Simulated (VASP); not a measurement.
A run of VASP 6.6.1 is set up as follows.

File POSCAR:

```
Si2S3
1.0
    1.7209113297      0.9935686194      8.7494325848
   -1.7209113297      0.9935686194      8.7494325848
    0.0000000000     -1.9871372388      8.7494325848
Si S
2 3
Direct
    0.3895115274      0.3895115274      0.3895115274
    0.6104884726      0.6104884726      0.6104884726
    0.0000000000      0.0000000000      0.0000000000
    0.2310560837      0.2310560837      0.2310560837
    0.7689439163      0.7689439163      0.7689439163
```

INCAR.step1

```
ALGO = Normal ; EDIFF = 1E-5
ENCUT = 580 ; GGA = PE
GGA_COMPAT = False ; ISMEAR = 0
KPAR = 8 ; LASPH = True
LCHARG = False ; LREAL = False
LWAVE = True ; NBANDS = 21
NELM = 120 ; PREC = Accurate
SIGMA = 0.1
```

Contents of INCAR.step2:

```
ALGO = Normal ; EDIFF = 1E-6
ENCUT = 580 ; GGA_COMPAT = False
ISIF = 2 ; ISMEAR = 0
ISTART = 1 ; KPAR = 8
LASPH = True ; LCHARG = False
LMIXTAU = True ; LREAL = False
LWAVE = False ; METAGGA = R2SCAN
NBANDS = 21 ; NELM = 120
PREC = Accurate ; SIGMA = 0.1
```

Contents of KPOINTS:

```
k-points
0
Gamma
  6 6 6
```

Potentials or basis: VASP PAW PBE potentials, release 64 (Si, S).

Launch:

```bash
$ cat potpaw_PBE.64/Si/POTCAR potpaw_PBE.64/S/POTCAR > POTCAR
$ cp INCAR.step1 INCAR
$ mpirun -np 8 vasp_std > vasp.out
$ cp INCAR.step2 INCAR
$ mpirun -np 8 vasp_std > vasp.out
```

(1) What does it give for the pressure?

(2) What does it give for the largest force?

(3) Estimate the band gap on the k mesh.

## Answers

(1) 0.0 GPa.

(2) 0.042 eV/Å.

(3) zero (bands 13 and 14 overlap by 0.60 eV).

Caveat: the PAW data sets were made with another functional, which shifts forces and pressure a little.

Run time: the r2SCAN single point behind this (5 atoms in its input) took 9.5 min (wall time) on 8 MPI ranks of Intel Xeon Platinum 8259CL (Skylake/Cascade Lake). The host was shared, so the time is rough.
